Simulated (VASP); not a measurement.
# Pd (Fm-3m) in VASP: relaxation of cell and atoms with LDA

Aim: the relaxation of cell and atoms of Pd with LDA.

Everything below comes from runs of VASP 6.6.1. Logs are shortened: lines on timing, memory, paths and dates and some standing lists are left out, and cuts for length are marked.

## 1. The cell of the first run

It takes space group Fm-3m (No. 225, cubic). Conventional cell: a = 3.840 Å, b = 3.840 Å, c = 3.840 Å, α = 90.00°, β = 90.00°, γ = 90.00°. Pd (site symmetry m-3m) has 12 Pd at 2.72 Å within 3.6 Å.

## 2. Relaxation of cell and atoms, LDA

INCAR

```
PREC = Accurate ; ENCUT = 500
EDIFF = 1E-7 ; ISMEAR = -1
SIGMA = 0.15 ; LREAL = False
LASPH = True ; NELM = 120
ALGO = Normal ; ISIF = 3
LWAVE = False ; LCHARG = False
GGA = CA ; IBRION = 2
NSW = 80 ; EDIFFG = -0.001
GGA_COMPAT = False ; NELMIN = 4
```

KPOINTS

```
regular mesh
0
Gamma
  16 16 16
```

POSCAR

```
Pd
1.0
    0.0000000000      1.9198941073      1.9198941073
    1.9198941073      0.0000000000      1.9198941073
    1.9198941073      1.9198941073      0.0000000000
Pd
1
Direct
    0.0000000000      0.0000000000      0.0000000000
```

Potentials or basis: VASP PAW LDA potentials, release 64 (Pd).

On the command line:

```
cat potpaw_LDA.64/Pd/POTCAR > POTCAR
mpirun -np 1 vasp_std > vasp.out
```

OUTCAR:

```text
PREC = Accurate
   ENCUT = 500
   EDIFF = 1E-7
   ISMEAR = -1
   LREAL = False
   LASPH = True
   NELM = 120
   ISIF = 3
   GGA = CA
   IBRION = 2
   NSW = 80
   EDIFFG = -0.001
   NELMIN = 4

 ion  position               nearest neighbor table
   1  0.000  0.000  0.000-

  LATTYP: Found a face centered cubic cell.
 ALAT       =     3.8397882146

  Lattice vectors:

 A1 = (   0.0000000000,   1.9198941073,   1.9198941073)
 A2 = (   1.9198941073,   0.0000000000,   1.9198941073)
 A3 = (   1.9198941073,   1.9198941073,   0.0000000000)

Analysis of symmetry for initial positions (statically):
=====================================================================
 Subroutine PRICEL returns:
 Original cell was already a primitive cell.

 Routine SETGRP: Setting up the symmetry group for a
 face centered cubic supercell.

 Subroutine GETGRP returns: Found 48 space group operations
 (whereof 48 operations were pure point group operations)
 out of a pool of 48 trial point group operations.

The static configuration has the point symmetry O_h .

Analysis of symmetry for dynamics (positions and initial velocities):
=====================================================================
 Subroutine PRICEL returns:
 Original cell was already a primitive cell.

 Routine SETGRP: Setting up the symmetry group for a
 face centered cubic supercell.

 Subroutine GETGRP returns: Found 48 space group operations
 (whereof 48 operations were pure point group operations)
 out of a pool of 48 trial point group operations.

The dynamic configuration has the point symmetry O_h .

 Subroutine INISYM returns: Found 48 space group operations
 (whereof 48 operations are pure point group operations),
 and found     1 'primitive' translations

----------------------------------------------------------------------------------------

                                     Primitive cell

  volume of cell :      14.1534

  direct lattice vectors                    reciprocal lattice vectors
     0.000000000  1.919894107  1.919894107    -0.260431030  0.260431030  0.260431030
     1.919894107  0.000000000  1.919894107     0.260431030 -0.260431030  0.260431030
     1.919894107  1.919894107  0.000000000     0.260431030  0.260431030 -0.260431030

  length of vectors
     2.715140285  2.715140285  2.715140285     0.451079776  0.451079776  0.451079776

  position of ions in fractional coordinates (direct lattice)
     0.000000000  0.000000000  0.000000000

  ion indices of the primitive-cell ions
   primitive index   ion index
                 1           1

----------------------------------------------------------------------------------------

 KPOINTS: regular mesh

Automatic generation of k-mesh.
 Grid dimensions read from file:
 generate k-points for:   16   16   16

 Generating k-lattice:

  Cartesian coordinates                     Fractional coordinates (reciprocal lattice)
    -0.016276939  0.016276939  0.016276939     0.062500000  0.000000000  0.000000000
     0.016276939 -0.016276939  0.016276939     0.000000000  0.062500000  0.000000000
     0.016276939  0.016276939 -0.016276939     0.000000000  0.000000000  0.062500000

  Length of vectors
     0.028192486  0.028192486  0.028192486

  Shift w.r.t. Gamma in fractional coordinates (k-lattice)
     0.000000000  0.000000000  0.000000000

 Subroutine IBZKPT returns following result:
 ===========================================

 Found    145 irreducible k-points:

 Following reciprocal coordinates:
            Coordinates               Weight
  0.000000  0.000000  0.000000      1.000000
  0.062500  0.000000  0.000000      8.000000
  0.125000  0.000000  0.000000      8.000000
  0.187500  0.000000  0.000000      8.000000
  0.250000  0.000000  0.000000      8.000000
  0.312500  0.000000  0.000000      8.000000
[... 16 lines left out ...]
 -0.125000  0.062500  0.000000     24.000000
 -0.062500  0.062500  0.000000     12.000000
 [... further k-points ...]
   k-points           NKPTS =    145   k-points in BZ     NKDIM =    145   number of bands    NBANDS=      9
   number of dos      NEDOS =    301   number of ions     NIONS =      1
   total plane-waves  NPLWV =   8000
   dimension x,y,z NGX =    20 NGY =   20 NGZ =   20
   dimension x,y,z NGXF=    40 NGYF=   40 NGZF=   40
   ions per type =               1
   NGX,Y,Z   is equivalent  to a cutoff of  12.25, 12.25, 12.25 a.u.
   NGXF,Y,Z  is equivalent  to a cutoff of  24.49, 24.49, 24.49 a.u.
 SYSTEM =  unknown system
   PREC   = accura    normal or accurate (medium, high low for compatibility)
   ISTART =      0    job   : 0-new  1-cont  2-samecut
   ICHARG =      2    charge: 1-file 2-atom 10-const
   ISPIN  =      1    spin polarized calculation?
   LNONCOLLINEAR =      F non collinear calculations
   LSORBIT =      F    spin-orbit coupling
   LASPH  =      T    aspherical Exc in radial PAW
   ENCUT  =  500.0 eV  36.75 Ry    6.06 a.u.   4.95  4.95  4.95*2*pi/ulx,y,z
   NELM   =    120;   NELMIN=  4; NELMDL= -5     # of ELM steps
   EDIFF  = 0.1E-06   stopping-criterion for ELM
   LREAL  =      F    real-space projection
   EDIFFG = -.1E-02   stopping-criterion for IOM
   NSW    =     80    number of steps for IOM
   IBRION =      2    ionic relax: 0-MD 1-quasi-New 2-CG
   NFREE  =      1    steps in history (QN), initial steepest desc. (CG)
   ISIF   =      3    stress and relaxation
   ISYM   =      2    0-nonsym 1-usesym 2-fastsym
   POTIM  = 0.5000    time-step for ionic-motion
   TEBEG  =    0.0;   TEEND  =   0.0 temperature during run
   PSTRESS=    0.0 pullay stress
   NELECT =      10.0000    total number of electrons
   NUPDOWN=      -1.0000    fix difference up-down
   EMIN   =  10.00;   EMAX   =-10.00  energy-range for DOS
   EFERMI =   0.00;   METHOD = LEGACY
   ISMEAR =    -1;   SIGMA  =   0.15  broadening in eV -4-tet -1-fermi 0-gaus
   EFERMI_NEDOS =   21; number of points for ismear=-14 and -15
   IALGO  =     38    algorithm
   IMIX   =      4    mixing-type and parameters
     AMIX     =   0.40;   BMIX     =  1.00
     AMIX_MAG =   1.60;   BMIX_MAG =  1.00
  volume/ion in A,a.u.               =      14.15        95.51
  Fermi-wavevector in a.u.,A,eV,Ry     =   1.458101  2.755411 28.926776  2.126058
  Thomas-Fermi vector in A             =   2.574825
   LORBIT       =      0    0 simple, 1 ext, 2 COOP (PROOUT), +10 PAW based schemes
   GGA     = CA    functional components
   LHFCALC =     F    Hartree Fock is set to
   AEXX    =    0.0000 exact exchange contribution
   IVDW    =     0    specifies the selected vdW correction
   LEPSILON=     F    determine dielectric tensor
   LRPA    =     F    only Hartree local field effects (RPA)
 conjugate gradient relaxation of ions
 non-spin polarized calculation
  energy-cutoff  :      500.00
  volume of cell :       14.15
 maximum number of plane-waves:       370
   NGX =  9   NGY =  9   NGZ =  9

--------------------------------------- Ionic step        1  -------------------------------------------

 number of electron      10.0000005 magnetization

 Free energy of the ion-electron system (eV)
  ---------------------------------------------------
  ext. energy  EPLUGINS =         0.00000000
  ---------------------------------------------------
  free energy    TOTEN  =        -6.56174590 eV

  energy without entropy =       -6.44336936  energy(sigma->0) =       -6.50255763

------------------------ aborting loop because EDIFF is reached ----------------------------------------

  FORCE on cell =-STRESS in cart. coord.  units (eV):
  Direction    XX          YY          ZZ          XY          YZ          ZX
  --------------------------------------------------------------------------------------
  -------------------------------------------------------------------------------------
  Total        0.0959986      0.0959986      0.0959986      0.0000000      0.0000000      0.0000000
  in kB       10.8670974     10.8670974     10.8670974      0.0000000      0.0000000      0.0000000
  external PRESSURE =      10.8670974 kB  Pullay stress =       0.0000000 kB
[... 55 lines left out ...]
  energy  without entropy=       -6.4415001748  energy(sigma->0) =       -6.50134291

--------------------------------------- Ionic step        3  -------------------------------------------

 number of electron      10.0000005 magnetization

 Free energy of the ion-electron system (eV)
  ---------------------------------------------------
  ext. energy  EPLUGINS =         0.00000000
  ---------------------------------------------------
  free energy    TOTEN  =        -6.56197828 eV

  energy without entropy =       -6.44314260  energy(sigma->0) =       -6.50256044

 E-fermi :  10.2973     XC(G=0): -13.7409

 val. band max:       10.2966637091   @ k =  -0.4375   0.3750   0.0000
 cond. band min:      10.3159217228   @ k =   0.5000   0.2500   0.0000
 fundamental gap:      0.0192580137
 Fermi energy:        10.2973491137

 k-point     1 :       0.0000    0.0000    0.0000
  band No.  band energies     occupation
      1       2.7056      2.00000
      2       7.1924      2.00000
      3       7.1924      2.00000
      4       7.1924      2.00000
      5       8.9329      1.99978
      6       8.9329      1.99978
      7      27.3707      0.00000
      8      32.2954      0.00000
      9      32.2954      0.00000
[... 265 lines left out ...]
 k-point    24 :      -0.0625    0.0625    0.0000
  band No.  band energies     occupation
      1       3.0909      2.00000
      2       7.0337      2.00000
      3       7.3172      2.00000
      4       7.3576      2.00000
      5       8.7864      1.99992
      6       8.9579      1.99974
      7      27.7909      0.00000
      8      30.5056      0.00000
      9      32.1323      0.00000

 [... further k-points ...]

------------------------ aborting loop because EDIFF is reached ----------------------------------------

  FORCE on cell =-STRESS in cart. coord.  units (eV):
  Direction    XX          YY          ZZ          XY          YZ          ZX
  --------------------------------------------------------------------------------------
  -------------------------------------------------------------------------------------
  Total       -0.0002856     -0.0002856     -0.0002856      0.0000000      0.0000000      0.0000000
  in kB       -0.0321722     -0.0321722     -0.0321722      0.0000000      0.0000000      0.0000000
  external PRESSURE =      -0.0321722 kB  Pullay stress =       0.0000000 kB
[... 16 lines left out ...]
  FREE ENERGIE OF THE ION-ELECTRON SYSTEM (eV)
  ---------------------------------------------------
  free  energy   TOTEN  =        -6.5619782802 eV

  energy  without entropy=       -6.4431426036  energy(sigma->0) =       -6.50256044

 reached required accuracy - stopping structural energy minimisation
```

Run time: 21 s. Hardware: 1 thread of Intel Xeon 8481C, shared host; peak memory 0.14 GiB.

What came out:

| Property | Result |
| --- | --- |
| Free energy | -6.5620 eV |
| Relaxed volume | 14.22 Å³/atom |
| Relaxed cell | a = 2.720 Å, b = 2.720 Å, c = 2.720 Å, α = 60.00°, β = 60.00°, γ = 60.00° |
| Space group after relaxing (to 0.1 Å) | Fm-3m (No. 225) |
| Energy gained by relaxing | 0.2 meV/atom |
| Ionic steps | 3 |
| Pressure after relaxing | 0.0 GPa |
| Band gap on the k mesh | zero (bands 5 and 6 overlap by 1.70 eV) |

Step by step:
| step | energy change (eV) | largest force (eV/Å) | pressure (GPa) | volume (Å³) |
| --- | --- | --- | --- | --- |
| 1 | 0.0000 | 0.0000 | 1.09 | 14.15 |
| 2 | 0.0006 | 0.0000 | -1.95 | 14.35 |
| 3 | -0.0002 | 0.0000 | 0.00 | 14.22 |

Final structure:
```cif
data_structure
_symmetry_space_group_name_H-M 'P 1'
_symmetry_Int_Tables_number 1
_cell_length_a 2.7195
_cell_length_b 2.7195
_cell_length_c 2.7195
_cell_angle_alpha 60.000
_cell_angle_beta 60.000
_cell_angle_gamma 60.000
_cell_volume 14.22
loop_
_atom_site_label
_atom_site_type_symbol
_atom_site_fract_x
_atom_site_fract_y
_atom_site_fract_z
_atom_site_occupancy
Pd1 Pd 0.00000 0.00000 0.00000 1
```
